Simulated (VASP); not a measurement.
# Te2W in VASP: single point with PBEsol

Aim: the single point of Te2W with PBEsol.

Program: VASP 6.6.1. These are calculated values, not measurements. Logs are shortened: lines on timing, memory, paths and dates and some standing lists are left out, and cuts for length are marked.

## 1. The cell of the first run

The cell holds a slab with vacuum, 3 atoms: a = 3.464 Å, b = 3.464 Å, c = 25.460 Å, α = 90.00°, β = 90.00°, γ = 120.00°.

## 2. Single point, PBEsol, non-collinear spin, zero start, spin-orbit coupling

The input, INCAR:

```
ALGO = Normal
DIPOL = 0.5 0.5 0.633
EDIFF = 1E-6
ENCUT = 400
GGA = PS
GGA_COMPAT = False
IDIPOL = 3
ISIF = 2
ISMEAR = 0
LASPH = True
LCHARG = False
LDIPOL = True
LMAXMIX = 4
LORBIT = 11
LORBMOM = True
LREAL = False
LSORBIT = True
LWAVE = False
MAGMOM = 0 0 0 0 0 0 0 0 0
NBANDS = 39
NELM = 200
NELMDL = -8
PREC = Accurate
SIGMA = 0.04
```

The input, KPOINTS:

```
k-points
0
Gamma
  12 12 1
```

The input, POSCAR:

```
Te2W
1.0
    3.4639827934      0.0000000000      0.0000000000
   -1.7319913967      2.9998970974      0.0000000000
    0.0000000000      0.0000000000     25.4600000000
Te W
2 1
Direct
    0.3333333333      0.6666666667      0.5613805178
    0.3333333333      0.6666666667      0.7043847811
    0.6666666667      0.3333333333      0.6329829240
```

Potentials or basis: VASP PAW PBE potentials, release 64 (Te, W_sv).

Launch:

```sh
> cat potpaw_PBE.64/Te/POTCAR potpaw_PBE.64/W_sv/POTCAR > POTCAR
> mpirun -np 1 vasp_ncl > vasp.out
```

OUTCAR:

```text
EDIFF = 1E-6
   ENCUT = 400
   GGA = PS
   ISIF = 2
   ISMEAR = 0
   LASPH = True
   LORBIT = 11
   LREAL = False
   LSORBIT = True
   NELM = 200
   NELMDL = -8
   PREC = Accurate

 ion  position               nearest neighbor table
   1  0.333  0.667  0.561-   3 2.71   3 2.71   3 2.71   2 3.64
   2  0.333  0.667  0.704-   3 2.70   3 2.70   3 2.70   1 3.64
   3  0.667  0.333  0.633-   2 2.70   2 2.70   2 2.70   1 2.71   1 2.71   1 2.71

  LATTYP: Found a hexagonal cell.
 ALAT       =     3.4639827934
 C/A-ratio  =     7.3499210356

  Lattice vectors:

 A1 = (   3.4639827934,   0.0000000000,   0.0000000000)
 A2 = (  -1.7319913967,   2.9998970974,   0.0000000000)
 A3 = (   0.0000000000,   0.0000000000,  25.4600000000)

Analysis of symmetry for initial positions (statically):
=====================================================================
 Subroutine PRICEL returns:
 Original cell was already a primitive cell.

 Routine SETGRP: Setting up the symmetry group for a
 hexagonal supercell.

 Subroutine GETGRP returns: Found  6 space group operations
 (whereof  6 operations were pure point group operations)
 out of a pool of 24 trial point group operations.

The static configuration has the point symmetry C_3v.

Analysis of symmetry for dynamics (positions and initial velocities):
=====================================================================
 Subroutine PRICEL returns:
 Original cell was already a primitive cell.

 Routine SETGRP: Setting up the symmetry group for a
 hexagonal supercell.

 Subroutine GETGRP returns: Found  6 space group operations
 (whereof  6 operations were pure point group operations)
 out of a pool of 24 trial point group operations.

The dynamic configuration has the point symmetry C_3v.

Analysis of structural, dynamic, and magnetic symmetry:
=====================================================================
 Subroutine PRICEL returns:
 Original cell was already a primitive cell.

 Routine SETGRP: Setting up the symmetry group for a
 hexagonal supercell.

 Subroutine GETGRP returns: Found  6 space group operations
 (whereof  6 operations were pure point group operations)
 out of a pool of 24 trial point group operations.

The overall configuration has the point symmetry C_3v.

 Subroutine INISYM returns: Found  6 space group operations
 (whereof  6 operations are pure point group operations),
 and found     1 'primitive' translations

[... 1173 lines left out ...]
      1.73199      0.99997     16.11575         0.000000     -0.000000     -0.062491
 -----------------------------------------------------------------------------------
    total drift:                               -0.000000      0.000000      0.000118

  FREE ENERGIE OF THE ION-ELECTRON SYSTEM (eV)
  ---------------------------------------------------
  free  energy   TOTEN  =       -22.0246579428 eV

  energy  without entropy=      -22.0246579428  energy(sigma->0) =      -22.02465794

 vacuum level on the upper side and lower side of the slab         3.547         3.540

 orbital moment (x)

 # of ion     p       d       tot
 ----------------------------------------
  1         0.000  -0.000  -0.000
  2        -0.000   0.000   0.000
  3         0.000   0.000   0.000
 ----------------------------------------
           -0.000   0.000   0.000

 orbital moment (y)

 # of ion     p       d       tot
 ----------------------------------------
  1         0.000  -0.000   0.000
  2        -0.000  -0.000  -0.000
  3        -0.000  -0.000  -0.000
 ----------------------------------------
            0.000  -0.000  -0.000

 orbital moment (z)

 # of ion     p       d       tot
 ----------------------------------------
  1         0.000   0.000   0.000
  2         0.000   0.000   0.000
  3         0.000   0.000   0.000
 ----------------------------------------
            0.000   0.000   0.000

 Spin-Orbit-Coupling matrix elements

 Ion:    1  E_soc:     -0.1994869
 l=   1
     0.0000000    -0.0325097    -0.0344293
    -0.0325097     0.0000000    -0.0325097
    -0.0344293    -0.0325097     0.0000000
 l=   2
     0.0000000    -0.0000144     0.0000000    -0.0000144    -0.0001399
    -0.0000144     0.0000000    -0.0000779     0.0000584    -0.0000144
     0.0000000    -0.0000779     0.0000000    -0.0000779     0.0000000
    -0.0000144     0.0000584    -0.0000779     0.0000000    -0.0000144
    -0.0001399    -0.0000144     0.0000000    -0.0000144     0.0000000
 l=   3
     0.0000000     0.0000000     0.0000000     0.0000000     0.0000000     0.0000000     0.0000000
     0.0000000     0.0000000     0.0000000     0.0000000     0.0000000     0.0000000     0.0000000
     0.0000000     0.0000000     0.0000000     0.0000000     0.0000000     0.0000000     0.0000000
     0.0000000     0.0000000     0.0000000     0.0000000     0.0000000     0.0000000     0.0000000
[... 29 lines left out ...]
 l=   2
     0.0000000    -0.0060267     0.0000000    -0.0060267    -0.0308139
    -0.0060267     0.0000000    -0.0187081    -0.0056969    -0.0060267
     0.0000000    -0.0187081     0.0000000    -0.0187081     0.0000000
    -0.0060267    -0.0056969    -0.0187081     0.0000000    -0.0060267
    -0.0308139    -0.0060267     0.0000000    -0.0060267     0.0000000
 l=   3
     0.0000000     0.0000000     0.0000000     0.0000000     0.0000000     0.0000000     0.0000000
     0.0000000     0.0000000     0.0000000     0.0000000     0.0000000     0.0000000     0.0000000
     0.0000000     0.0000000     0.0000000     0.0000000     0.0000000     0.0000000     0.0000000
     0.0000000     0.0000000     0.0000000     0.0000000     0.0000000     0.0000000     0.0000000
     0.0000000     0.0000000     0.0000000     0.0000000     0.0000000     0.0000000     0.0000000
     0.0000000     0.0000000     0.0000000     0.0000000     0.0000000     0.0000000     0.0000000
     0.0000000     0.0000000     0.0000000     0.0000000     0.0000000     0.0000000     0.0000000

 total charge

# of ion       s       p       d       tot
------------------------------------------
    1        1.381   2.007   0.072   3.460
    2        1.381   2.009   0.072   3.462
    3        2.305   6.241   3.456  12.002
--------------------------------------------------
tot          5.066  10.258   3.600  18.924

 magnetization (x)

# of ion       s       p       d       tot
------------------------------------------
    1        0.000   0.000  -0.000   0.000
    2        0.000  -0.000  -0.000  -0.000
    3        0.000   0.000   0.000   0.000
--------------------------------------------------
tot          0.000   0.000  -0.000  -0.000

 magnetization (y)

# of ion       s       p       d       tot
------------------------------------------
    1        0.000   0.000   0.000   0.000
    2        0.000   0.000   0.000   0.000
    3        0.000   0.000   0.000   0.000
--------------------------------------------------
tot          0.000   0.000   0.000   0.000

 magnetization (z)

# of ion       s       p       d       tot
------------------------------------------
    1       -0.000   0.000   0.000   0.000
    2       -0.000  -0.000   0.000  -0.000
    3       -0.000  -0.000  -0.000  -0.000
--------------------------------------------------
tot         -0.000  -0.000  -0.000  -0.000
```

It took 29 min on 1 thread of Intel Xeon 8259CL, shared host; peak memory 0.87 GiB.

What came out:

| Quantity | Value |
| --- | --- |
| Free energy | -22.0247 eV |
| Largest force | 0.158 eV/Å |
| Net moment | 0.00 μB per cell |
| Valence electrons inside the program's atomic spheres | Te 3.46; W 12.00 |

Forces in eV/Å, atoms in the order of the input:
```
Te   0.000  0.000 -0.095
Te   0.000  0.000  0.158
W    0.000  0.000 -0.062
```

Moments on the atoms (μB; x, y, z):
```
Te  0.00 0.00 0.00
Te  0.00 0.00 0.00
W   0.00 0.00 0.00
```

Caveat: the PAW data sets were made with another functional, which shifts forces and pressure a little.
